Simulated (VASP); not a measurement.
A run of VASP 6.6.1 is set up as follows.

Contents of INCAR:

```
  PREC = Accurate
  ENCUT = 520
  EDIFF = 1E-6
  ISMEAR = 0
  SIGMA = 0.1
  LREAL = Auto
  LASPH = True
  NELM = 80
  ALGO = Normal
  ISIF = 2
  LWAVE = False
  LCHARG = False
  NBANDS = 49
```

The input KPOINTS:

```
regular mesh
0
Gamma
  3 4 1
```

The input POSCAR:

```
Al20O
1.0
    8.1000000000      0.0000000000      0.0000000000
    0.0000000000      5.7275650000      0.0000000000
    0.0000000000      0.0000000000     16.7275650000
Al O
20 1
Direct
    0.0000000000      0.0000000000      0.0597816239
    0.5000000000      0.0000000000      0.0597816239
    0.0000000000      0.5000000873      0.0597816239
    0.5000000000      0.5000000873      0.0597816239
    0.2500000000      0.2499999564      0.1453823076
    0.7500000000      0.2499999564      0.1453823076
    0.2500000000      0.7500000436      0.1453823076
    0.7500000000      0.7500000436      0.1453823076
    0.0016438272      0.0011009914      0.2236305165
    0.4985162963      0.0035020118      0.2230692871
    0.0016444444      0.4988633040      0.2236626192
    0.4985381481      0.4965879916      0.2230548798
    0.2440448148      0.2500816665      0.3192661335
    0.7419087654      0.2500687465      0.3084464475
    0.2499802469      0.7500168047      0.3064565584
    0.7373970370      0.7499626805      0.3061023526
   -0.0127170370     -0.0166974971      0.3825293161
    0.4985198765     -0.0021937769      0.3846193992
   -0.0128155556      0.5165320690      0.3827386114
    0.4984823457      0.5022448458      0.3846348826
    0.0975686420      1.2498763436      0.4071322993
```

Potentials or basis: VASP PAW LDA potentials, release 64 (Al, O).

Launch:

```bash
$ cat potpaw_LDA.64/Al/POTCAR potpaw_LDA.64/O/POTCAR > POTCAR
$ mpirun -np 1 vasp_std > vasp.out
```

(1) What does it give for the band gap on the k mesh?

(2) Predict the largest force.

Answers

(1) zero (bands 33 and 34 overlap by 0.27 eV).

(2) 0.333 eV/Å.

Caveat: there is no dipole correction, which matters where the two faces differ.

Timing: the LDA single point behind this (21 atoms in its input) took 8.8 min on one MPI rank of Intel Xeon 6975P-C (Granite Rapids). The host was shared, so the time is rough.
